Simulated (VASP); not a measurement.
# ZrC (Fm-3m) in VASP: a series of runs

The runs below take ZrC through single point, with PBEsol, PBE, revPBE.

All numbers are computed with VASP 6.6.1; they aren't measurements. Logs are shortened: lines on timing, memory, paths and dates and some standing lists are left out, and cuts for length are marked.

## Step 1: The cell of the first run

The structure is cubic, space group Fm-3m (No. 225). The conventional cell has a = 4.669 Å, b = 4.669 Å, c = 4.669 Å, α = 90.00°, β = 90.00°, γ = 90.00°. Zr (site symmetry m-3m) has 6 C at 2.33 Å within 3.1 Å. Within 3.1 Å of C (site symmetry m-3m) lie 6 Zr at 2.33 Å.

## Step 2: Single point, PBEsol (12.72 Å³/atom)

File INCAR:

```
  PREC = Accurate
  ENCUT = 600
  EDIFF = 1E-6
  ISMEAR = 0
  SIGMA = 0.05
  LREAL = False
  LASPH = True
  NELM = 120
  ALGO = Normal
  ISIF = 2
  LWAVE = False
  LCHARG = False
  GGA = PS
  NBANDS = 15
  GGA_COMPAT = False
```

File KPOINTS:

```
regular mesh
0
Gamma
  8 8 8
```

File POSCAR:

```
ZrC
1.0
    0.0000000000      2.3344789338      2.3344789338
    2.3344789338      0.0000000000      2.3344789338
    2.3344789338      2.3344789338      0.0000000000
Zr C
1 1
Direct
    0.5000000000      0.5000000000      0.5000000000
    0.0000000000      0.0000000000      0.0000000000
```

Potentials or basis: VASP PAW PBE potentials, release 64 (Zr_sv, C).

Run with:

```
> cat potpaw_PBE.64/Zr_sv/POTCAR potpaw_PBE.64/C/POTCAR > POTCAR
> mpirun -np 1 vasp_std > vasp.out
```

OUTCAR:

```text
PREC = Accurate
   ENCUT = 600
   EDIFF = 1E-6
   ISMEAR = 0
   LREAL = False
   LASPH = True
   NELM = 120
   ISIF = 2
   GGA = PS

 ion  position               nearest neighbor table
   1  0.500  0.500  0.500-   2 2.33   2 2.33   2 2.33   2 2.33   2 2.33   2 2.33
   2  0.000  0.000  0.000-   1 2.33   1 2.33   1 2.33   1 2.33   1 2.33   1 2.33

  LATTYP: Found a face centered cubic cell.
 ALAT       =     4.6689578676

  Lattice vectors:

 A1 = (   0.0000000000,   2.3344789338,   2.3344789338)
 A2 = (   2.3344789338,   0.0000000000,   2.3344789338)
 A3 = (   2.3344789338,   2.3344789338,   0.0000000000)

Analysis of symmetry for initial positions (statically):
=====================================================================
 Subroutine PRICEL returns:
 Original cell was already a primitive cell.

 Routine SETGRP: Setting up the symmetry group for a
 face centered cubic supercell.

 Subroutine GETGRP returns: Found 48 space group operations
 (whereof 48 operations were pure point group operations)
 out of a pool of 48 trial point group operations.

The static configuration has the point symmetry O_h .

Analysis of symmetry for dynamics (positions and initial velocities):
=====================================================================
 Subroutine PRICEL returns:
 Original cell was already a primitive cell.

 Routine SETGRP: Setting up the symmetry group for a
 face centered cubic supercell.

 Subroutine GETGRP returns: Found 48 space group operations
 (whereof 48 operations were pure point group operations)
 out of a pool of 48 trial point group operations.

The dynamic configuration has the point symmetry O_h .

 Subroutine INISYM returns: Found 48 space group operations
 (whereof 48 operations are pure point group operations),
 and found     1 'primitive' translations

----------------------------------------------------------------------------------------

                                     Primitive cell

  volume of cell :      25.4448

  direct lattice vectors                    reciprocal lattice vectors
     0.000000000  2.334478934  2.334478934    -0.214180558  0.214180558  0.214180558
     2.334478934  0.000000000  2.334478934     0.214180558 -0.214180558  0.214180558
     2.334478934  2.334478934  0.000000000     0.214180558  0.214180558 -0.214180558

  length of vectors
     3.301451769  3.301451769  3.301451769     0.370971608  0.370971608  0.370971608

  position of ions in fractional coordinates (direct lattice)
     0.500000000  0.500000000  0.500000000
     0.000000000  0.000000000  0.000000000

  ion indices of the primitive-cell ions
[... 88 lines left out ...]
   EMIN   =  10.00;   EMAX   =-10.00  energy-range for DOS
   EFERMI =   0.00;   METHOD = LEGACY
   ISMEAR =     0;   SIGMA  =   0.05  broadening in eV -4-tet -1-fermi 0-gaus
   EFERMI_NEDOS =   21; number of points for ismear=-14 and -15
   IALGO  =     38    algorithm
   IMIX   =      4    mixing-type and parameters
     AMIX     =   0.40;   BMIX     =  1.00
     AMIX_MAG =   1.60;   BMIX_MAG =  1.00
  volume/ion in A,a.u.               =      12.72        85.86
  Fermi-wavevector in a.u.,A,eV,Ry     =   1.402539  2.650414 26.764223  1.967115
  Thomas-Fermi vector in A             =   2.525290
   LORBIT       =      0    0 simple, 1 ext, 2 COOP (PROOUT), +10 PAW based schemes
   GGA     = PS    functional components
   LHFCALC =     F    Hartree Fock is set to
   AEXX    =    0.0000 exact exchange contribution
   IVDW    =     0    specifies the selected vdW correction
   LEPSILON=     F    determine dielectric tensor
   LRPA    =     F    only Hartree local field effects (RPA)
 non-spin polarized calculation
 Gauss-broadening in eV      SIGMA  =   0.05
  energy-cutoff  :      600.00
  volume of cell :       25.44
 maximum number of plane-waves:       877
 NGX is ok and might be reduce to    28

 number of electron      16.0000000 magnetization

 Free energy of the ion-electron system (eV)
  ---------------------------------------------------
  ext. energy  EPLUGINS =         0.00000000
  ---------------------------------------------------
  free energy    TOTEN  =       -20.57116281 eV

  energy without entropy =      -20.57038262  energy(sigma->0) =      -20.57077271

 E-fermi :   9.6593     XC(G=0): -12.3791

 val. band max:        9.6564173056   @ k =   0.1250   0.1250   0.0000
 cond. band min:       9.8199550333   @ k =   0.5000   0.5000   0.0000
 fundamental gap:      0.1635377277
 Fermi energy:         9.6593228175

 k-point     1 :       0.0000    0.0000    0.0000
  band No.  band energies     occupation
      1     -38.1724      2.00000
      2     -15.8998      2.00000
      3     -15.8998      2.00000
      4     -15.8998      2.00000
      5      -1.6238      2.00000
      6      10.6861      0.00000
      7      10.6861      0.00000
      8      10.6861      0.00000
      9      10.7885      0.00000
     10      10.7885      0.00000
     11      10.7885      0.00000
     12      12.5892      0.00000
     13      12.5892      0.00000
     14      17.2522      0.00000
[... 401 lines left out ...]
      2     -16.6905      2.00000
      3     -16.2277      2.00000
      4     -16.0668      2.00000
      5       0.8723      2.00000
      6       5.3832      2.00000
      7       7.1722      2.00000
      8       7.2766      2.00000
      9      13.1584      0.00000
     10      13.5957      0.00000
     11      15.1226      0.00000
     12      17.9785      0.00000
     13      18.7429      0.00000
     14      20.1526      0.00000
     15      23.5982      0.00000

 [... further k-points ...]

------------------------ aborting loop because EDIFF is reached ----------------------------------------

  FORCE on cell =-STRESS in cart. coord.  units (eV):
  Direction    XX          YY          ZZ          XY          YZ          ZX
  --------------------------------------------------------------------------------------
  -------------------------------------------------------------------------------------
  Total        0.0504533      0.0504533      0.0504533     -0.0000000     -0.0000000      0.0000000
  in kB        3.1768781      3.1768781      3.1768781     -0.0000000     -0.0000000      0.0000000
  external PRESSURE =       3.1768781 kB  Pullay stress =       0.0000000 kB

 VOLUME and BASIS-vectors are now :
 -----------------------------------------------------------------------------
  energy-cutoff  :      600.00
  volume of cell :       25.44
      direct lattice vectors                 reciprocal lattice vectors
     0.000000000  2.334478934  2.334478934    -0.214180558  0.214180558  0.214180558
     2.334478934  0.000000000  2.334478934     0.214180558 -0.214180558  0.214180558
     2.334478934  2.334478934  0.000000000     0.214180558  0.214180558 -0.214180558

 POSITION                                       TOTAL-FORCE (eV/Angst)
 -----------------------------------------------------------------------------------
      2.33448      2.33448      2.33448         0.000000     -0.000000     -0.000000
      0.00000      0.00000      0.00000        -0.000000      0.000000      0.000000
 -----------------------------------------------------------------------------------
    total drift:                                0.000000      0.000000      0.000000

  FREE ENERGIE OF THE ION-ELECTRON SYSTEM (eV)
  ---------------------------------------------------
  free  energy   TOTEN  =       -20.5711628095 eV

  energy  without entropy=      -20.5703826195  energy(sigma->0) =      -20.57077271
```

OSZICAR:

```text
N       E                     dE             d eps       ncg     rms          rms(c)
DAV:   1     0.106397815470E+03    0.10640E+03   -0.95396E+03   870   0.122E+03
DAV:   2    -0.173102718412E+02   -0.12371E+03   -0.11548E+03  1101   0.301E+02
DAV:   3    -0.236662700383E+02   -0.63560E+01   -0.63083E+01  1444   0.582E+01
DAV:   4    -0.237775202882E+02   -0.11125E+00   -0.11123E+00  1015   0.580E+00
DAV:   5    -0.237784724398E+02   -0.95215E-03   -0.95214E-03  1159   0.472E-01    0.217E+01
DAV:   6    -0.206770492194E+02    0.31014E+01   -0.55701E+00  1040   0.218E+01    0.800E+00
DAV:   7    -0.205930901954E+02    0.83959E-01   -0.58475E-01   990   0.554E+00    0.663E+00
DAV:   8    -0.205995798440E+02   -0.64896E-02   -0.29645E-01  1060   0.397E+00    0.432E+00
DAV:   9    -0.205720661320E+02    0.27514E-01   -0.44885E-02   982   0.145E+00    0.811E-01
DAV:  10    -0.205711890606E+02    0.87707E-03   -0.55575E-03  1073   0.635E-01    0.131E-01
DAV:  11    -0.205711700358E+02    0.19025E-04   -0.22758E-04   954   0.152E-01    0.514E-02
DAV:  12    -0.205711635090E+02    0.65268E-05   -0.63151E-06  1126   0.217E-02    0.777E-03
DAV:  13    -0.205711628095E+02    0.69954E-06   -0.11382E-06   839   0.742E-03
   1 F= -.20571163E+02 E0= -.20570773E+02  d E =-.780190E-03
```

stdout:

```text
POSCAR found type information on POSCAR ZrC
 POSCAR found :  2 types and       2 ions
 scaLAPACK will be used
 -----------------------------------------------------------------------------
|                                                                             |
|                                                                             |
|     You enforced a specific xc type in the INCAR file but a different       |
|     I HOPE YOU KNOW WHAT YOU ARE DOING!                                     |
|                                                                             |
 -----------------------------------------------------------------------------

 LDA part: xc-table for (Slater+PW92), standard interpolation
 POSCAR, INCAR and KPOINTS ok, starting setup
 FFT: planning ... GRIDC
 FFT: planning ... GRID_SOFT
 FFT: planning ... GRID
 WAVECAR not read
 entering main loop
```

It took 15 s on 1 thread of Intel Xeon 8481C, shared host; peak memory 0.16 GiB.

Results:

```
Free energy            : -20.5712 eV
Pressure               : 0.3 GPa
Band gap on the k mesh : zero (bands 8 and 9 overlap by 1.33 eV)
```

Levels at points of the mesh, in eV from the Fermi level:
```csv
k point,band 4,band 5,band 6,band 7,band 8,band 9,band 10,band 11,band 12,band 13
"(0.00, 0.00, 0.00)",-25.56,-11.28,1.03,1.03,1.03,1.13,1.13,1.13,2.93,2.93
"(0.50, 0.00, 0.00)",-25.64,-8.06,-5.35,-2.94,-2.94,4.67,4.67,5.53,6.63,10.49
"(0.50, 0.50, 0.00)",-25.87,-10.12,-1.96,-1.82,0.16,0.16,4.64,5.89,5.89,8.37
```

Caveat: the PAW data sets were made with another functional, which shifts forces and pressure a little.

(Part 1 of 2 ends here.)

The gap in the log of VASP goes by the Fermi energy; the results here count the filled bands.